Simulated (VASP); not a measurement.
# SbPd3 (P1) in VASP: notebook, part 3 of 3

VASP 6.6.1. The steps go on from the part before.

### 4 Single point, LDA

This run uses another cell than the first one, of 16.07 Å³/atom.

INCAR

```
PREC = Accurate ; ENCUT = 520
EDIFF = 1E-6 ; ISMEAR = -1
SIGMA = 0.1 ; LREAL = F
LASPH = T ; NELM = 80
ALGO = Normal ; ISIF = 2
LWAVE = F ; LCHARG = F
NBANDS = 26
```

KPOINTS

```
Automatic mesh
0
Gamma
  4 4 4
```

POSCAR

```
SbPd3
1.0
   -0.0251579298      3.0687782542      3.3386669345
    3.1503718099     -0.0028552254      3.3163642301
    3.1456996229      3.0418033628      0.0018169616
Sb Pd
1 3
Direct
    0.4995600000      0.4978600000      0.5025400000
    0.7479700000      0.7499100000      0.7455200000
    0.2459100000      0.2551300000      0.2491000000
    0.9976200000      0.0051100000      0.9980000000
```

Potentials or basis: VASP PAW LDA potentials, release 64 (Sb, Pd).

Command:

```bash
$ cat potpaw_LDA.64/Sb/POTCAR potpaw_LDA.64/Pd/POTCAR > POTCAR
$ mpirun -np 1 vasp_std > vasp.out
```

OUTCAR:

```text
PREC = Accurate
   ENCUT = 520
   EDIFF = 1E-6
   ISMEAR = -1
   LREAL = F
   LASPH = T
   NELM = 80
   ISIF = 2

 ion  position               nearest neighbor table
   1  0.500  0.498  0.503-   2 2.73   3 2.74   2 2.75   3 2.75   3 2.77   2 2.77   3 2.78   2 2.78
                             4 3.04   4 3.08   4 3.15   4 3.17   4 3.31   4 3.34
   2  0.748  0.750  0.746-   1 2.73   4 2.73   4 2.74   1 2.75   1 2.77   4 2.78   4 2.78   1 2.78
                             3 3.05   3 3.06   3 3.13   3 3.19   3 3.32   3 3.34
   3  0.246  0.255  0.249-   1 2.74   4 2.74   4 2.75   1 2.75   4 2.75   1 2.77   1 2.78   4 2.78
                             2 3.05   2 3.06   2 3.13   2 3.19   2 3.32   2 3.34
   4  0.998  0.005  0.998-   2 2.73   2 2.74   3 2.74   3 2.75   3 2.75   2 2.78   2 2.78   3 2.78
                             1 3.04   1 3.08   1 3.15   1 3.17   1 3.31   1 3.34

  LATTYP: Found a triclinic cell.
 ALAT       =     4.4180786289
 B/A-ratio  =     1.4307877864
 C/A-ratio  =     1.0186980026
 COS(alpha) =     0.0018437569
 COS(beta)  =     0.4673508814
 COS(gamma) =     0.7220434870

  Lattice vectors:

 A1 = (   3.1755297397,  -3.0716334796,  -0.0223027044)
 A2 = (   6.3212293626,  -0.0298301168,  -0.0204857428)
 A3 = (   0.0046721870,  -3.0446585882,   3.3145472685)

Analysis of symmetry for initial positions (statically):
=====================================================================
 Subroutine PRICEL returns:
 Original cell was already a primitive cell.

 Routine SETGRP: Setting up the symmetry group for a
 triclinic supercell.

 Subroutine GETGRP returns: Found  1 space group operations
 (whereof  1 operations were pure point group operations)
 out of a pool of  2 trial point group operations.

The static configuration has the point symmetry C_1 .

Analysis of symmetry for dynamics (positions and initial velocities):
=====================================================================
 Subroutine PRICEL returns:
[... 131 lines left out ...]
   IMIX   =      4    mixing-type and parameters
     AMIX     =   0.40;   BMIX     =  1.00
     AMIX_MAG =   1.60;   BMIX_MAG =  1.00
  volume/ion in A,a.u.               =      16.07       108.44
  Fermi-wavevector in a.u.,A,eV,Ry     =   1.336857  2.526293 24.316138  1.787186
  Thomas-Fermi vector in A             =   2.465451
   LORBIT       =      0    0 simple, 1 ext, 2 COOP (PROOUT), +10 PAW based schemes
   GGA     = CA    functional components
   LHFCALC =     F    Hartree Fock is set to
   AEXX    =    0.0000 exact exchange contribution
   IVDW    =     0    specifies the selected vdW correction
   LEPSILON=     F    determine dielectric tensor
   LRPA    =     F    only Hartree local field effects (RPA)
 non-spin polarized calculation
  energy-cutoff  :      520.00
  volume of cell :       64.27
 maximum number of plane-waves:      1749
 NGX is ok and might be reduce to    36
   NGX = 17   NGY = 17   NGZ = 17

 number of electron      35.0000001 magnetization

 Free energy of the ion-electron system (eV)
  ---------------------------------------------------
  ext. energy  EPLUGINS =         0.00000000
  ---------------------------------------------------
  free energy    TOTEN  =       -25.81168947 eV

  energy without entropy =      -25.73123675  energy(sigma->0) =      -25.77146311

 E-fermi :  10.9072     XC(G=0): -12.9321

 val. band max:       10.8857184324   @ k =   0.2500  -0.0000   0.2500
 cond. band min:      10.9224359167   @ k =   0.2500   0.2500   0.5000
 fundamental gap:      0.0367174843
 Fermi energy:        10.9071784947

 k-point     1 :       0.0000    0.0000    0.0000
  band No.  band energies     occupation
      1      -0.9179      2.00000
      2       5.4713      2.00000
      3       5.5282      2.00000
      4       5.5690      2.00000
      5       5.9388      2.00000
      6       6.0241      2.00000
[... 685 lines left out ...]
     25      21.0233      0.00000
     26      21.5198      0.00000

 [... further k-points ...]

------------------------ aborting loop because EDIFF is reached ----------------------------------------

  FORCE on cell =-STRESS in cart. coord.  units (eV):
  Direction    XX          YY          ZZ          XY          YZ          ZX
  --------------------------------------------------------------------------------------
  -------------------------------------------------------------------------------------
  Total       -1.6363871     -1.9800493     -2.0533388      0.1974803     -0.2259646      0.1580815
  in kB      -40.7904627    -49.3569805    -51.1838791      4.9226204     -5.6326528      3.9405210
  external PRESSURE =     -47.1104408 kB  Pullay stress =       0.0000000 kB

 VOLUME and BASIS-vectors are now :
 -----------------------------------------------------------------------------
  energy-cutoff  :      520.00
  volume of cell :       64.27
      direct lattice vectors                 reciprocal lattice vectors
    -0.025157930  3.068778254  3.338666934    -0.156947927  0.162219522  0.149231949
     3.150371810 -0.002855225  3.316364230     0.157916577 -0.163400823  0.151381901
     3.145699623  3.041803363  0.001816962     0.158487981  0.164940877 -0.150413251

 POSITION                                       TOTAL-FORCE (eV/Angst)
 -----------------------------------------------------------------------------------
      3.13672      3.06025      3.31986        -0.014707     -0.109162      0.030115
      4.68886      4.56094      4.98555         0.134597      0.067947      0.035306
      1.58116      1.51163      1.66757        -0.047270      0.052792      0.011609
      3.13041      6.09718      3.34948        -0.072620     -0.011577     -0.077030
 -----------------------------------------------------------------------------------
    total drift:                                0.000044     -0.000121      0.000024

  FREE ENERGIE OF THE ION-ELECTRON SYSTEM (eV)
  ---------------------------------------------------
  free  energy   TOTEN  =       -25.8116894651 eV

  energy  without entropy=      -25.7312367502  energy(sigma->0) =      -25.77146311
```

stdout:

```text
POSCAR found type information on POSCAR SbPd
 POSCAR found :  2 types and       4 ions
 scaLAPACK will be used
 LDA part: xc-table for (Slater(with rela. corr.)+CA(PZ))
 , standard interpolation
 POSCAR, INCAR and KPOINTS ok, starting setup
 FFT: planning ... GRIDC
 FFT: planning ... GRID_SOFT
 FFT: planning ... GRID
 WAVECAR not read
 entering main loop
```

Wall time 97 s (1 thread of AMD EPYC 7R43 (Zen 3), shared host); peak memory 0.17 GiB.

Results:

```yaml
Free_energy: -25.8117 eV
Pressure: -4.7 GPa
Largest_force: 0.155 eV/Å
Band_gap_on_the_k_mesh: zero (an odd number of electrons rules out a gap without spin polarisation)
```

Forces in eV/Å, atoms in the order of the input:
```
Sb  -0.015 -0.109  0.030
Pd   0.135  0.068  0.035
Pd  -0.047  0.053  0.012
Pd  -0.073 -0.012 -0.077
```

Stress tensor (GPa, compression positive):
```
-4.08  0.49  0.39
 0.49 -4.94 -0.56
 0.39 -0.56 -5.12
```

Levels at points of the mesh, in eV from the Fermi level:
| k point | band 14 | band 15 | band 16 | band 17 | band 18 | band 19 | band 20 | band 21 |
| --- | --- | --- | --- | --- | --- | --- | --- | --- |
| (0.00, 0.00, 0.00) | -1.54 | -1.31 | -1.24 | -0.03 | 1.88 | 2.38 | 2.56 | 5.24 |
| (0.50, 0.00, 0.00) | -1.66 | -1.49 | -1.30 | -1.06 | 1.47 | 2.35 | 2.62 | 4.14 |
| (0.00, 0.50, 0.00) | -1.63 | -1.51 | -1.29 | -1.04 | 1.36 | 2.25 | 2.64 | 4.03 |
| (0.50, 0.50, 0.00) | -1.72 | -1.50 | -1.49 | -1.27 | -1.02 | -0.94 | 2.60 | 4.48 |
| (0.00, 0.00, 0.50) | -1.65 | -1.54 | -1.25 | -1.07 | 1.40 | 2.31 | 2.59 | 4.03 |
| (0.50, 0.00, 0.50) | -2.03 | -1.75 | -1.56 | -1.22 | -1.11 | -0.57 | 2.05 | 3.67 |
| (0.00, 0.50, 0.50) | -1.94 | -1.73 | -1.32 | -1.20 | -1.01 | -0.92 | 2.26 | 4.03 |
| (0.50, 0.50, 0.50) | -1.71 | -1.52 | -1.28 | -1.11 | 1.42 | 2.29 | 2.54 | 4.07 |

Caveat: the k points lie up to 0.43 Å⁻¹ apart, too coarse for converged energies and pressures of a metal; spin-orbit coupling is left out, which moves the levels of the heavy elements.

### 5 Single point, LDA

This run uses another cell than the first one, of 16.23 Å³/atom.

INCAR

```
  PREC = Accurate
  ENCUT = 520
  EDIFF = 1E-6
  ISMEAR = -1
  SIGMA = 0.1
  LREAL = F
  LASPH = T
  NELM = 100
  ALGO = Normal
  ISIF = 2
  LWAVE = F
  LCHARG = F
  GGA = CA
  NBANDS = 26
```

KPOINTS is that of step 4.

POSCAR

```
SbPd3
1.0
   -0.0252419302      3.0790246683      3.3498144861
    3.1608906586     -0.0028647587      3.3274373147
    3.1562028716      3.0519597098      0.0018230283
Sb Pd
1 3
Direct
    0.4995600000      0.4978600000      0.5025400000
    0.7479700000      0.7499100000      0.7455200000
    0.2459100000      0.2551300000      0.2491000000
    0.9976200000      0.0051100000      0.9980000000
```

Command:

```bash
$ cat potpaw_LDA.64/Sb/POTCAR potpaw_LDA.64/Pd/POTCAR > POTCAR
$ mpirun -np 1 vasp_std > vasp.out
```

It took 1.7 min on 1 thread of AMD EPYC 7R43 (Zen 3), shared host; peak memory 0.17 GiB.

It converged, with:

| Quantity | Value |
| --- | --- |
| Free energy | -25.7898 eV |
| Pressure | -6.3 GPa |
| Largest force | 0.147 eV/Å |
| Band gap on the k mesh | zero (an odd number of electrons rules out a gap without spin polarisation) |

Forces in eV/Å, atoms in the order of the input:
```
Sb  -0.014 -0.102  0.028
Pd   0.128  0.064  0.033
Pd  -0.045  0.050  0.012
Pd  -0.069 -0.012 -0.073
```

Stress tensor (GPa, compression positive):
```
-5.64  0.46  0.37
 0.46 -6.46 -0.54
 0.37 -0.54 -6.67
```

Levels at points of the mesh, in eV from the Fermi level:
```
           k point  band 14  band 15  band 16  band 17  band 18  band 19  band 20  band 21
(0.00, 0.00, 0.00)    -1.51    -1.29    -1.22    -0.06     1.87     2.37     2.54     5.22
(0.50, 0.00, 0.00)    -1.63    -1.47    -1.28    -1.04     1.45     2.32     2.59     4.13
(0.00, 0.50, 0.00)    -1.60    -1.48    -1.26    -1.02     1.34     2.23     2.61     4.02
(0.50, 0.50, 0.00)    -1.69    -1.48    -1.47    -1.25    -1.00    -0.92     2.56     4.44
(0.00, 0.00, 0.50)    -1.62    -1.51    -1.23    -1.05     1.38     2.28     2.56     4.03
(0.50, 0.00, 0.50)    -1.99    -1.73    -1.54    -1.20    -1.09    -0.56     2.02     3.64
(0.00, 0.50, 0.50)    -1.90    -1.71    -1.30    -1.18    -0.99    -0.91     2.23     4.00
(0.50, 0.50, 0.50)    -1.68    -1.49    -1.26    -1.09     1.39     2.27     2.51     4.06
```

Caveat: the k points lie up to 0.43 Å⁻¹ apart, too coarse for converged energies and pressures of a metal; spin-orbit coupling is left out, which moves the levels of the heavy elements.

### 6 Overview

```csv
cell,gap on the mesh (eV),pressure (GPa),largest force (eV/Å)
"a = 4.542, b = 4.582, c = 4.383 Å, angles 60.3, 62.2, 58.0°, 4 atoms, atomic positions A",none,-5.5,0.15
"a = 4.542, b = 4.582, c = 4.383 Å, angles 60.3, 62.2, 58.0°, 4 atoms, atomic positions B",none,-5.5,0.23
"a = 4.535, b = 4.574, c = 4.376 Å, angles 60.3, 62.2, 58.0°, 4 atoms, atomic positions C",none,-4.7,0.15
"a = 4.550, b = 4.589, c = 4.390 Å, angles 60.3, 62.2, 58.0°, 4 atoms, atomic positions C",none,-6.3,0.15
```

Alike in all rows: task single point; level LDA; potentials or basis VASP PAW LDA potentials, release 64 (Sb, Pd); no spin polarisation; k mesh 4 × 4 × 4; cutoff (eV) 520; smearing fermi-dirac 0.1 eV.

Caveats: all runs use coarse meshes; spin-orbit coupling is left out, which moves the levels of the heavy elements.

Total energies depend on the potentials used, so only differences within one code and one set of settings carry meaning.
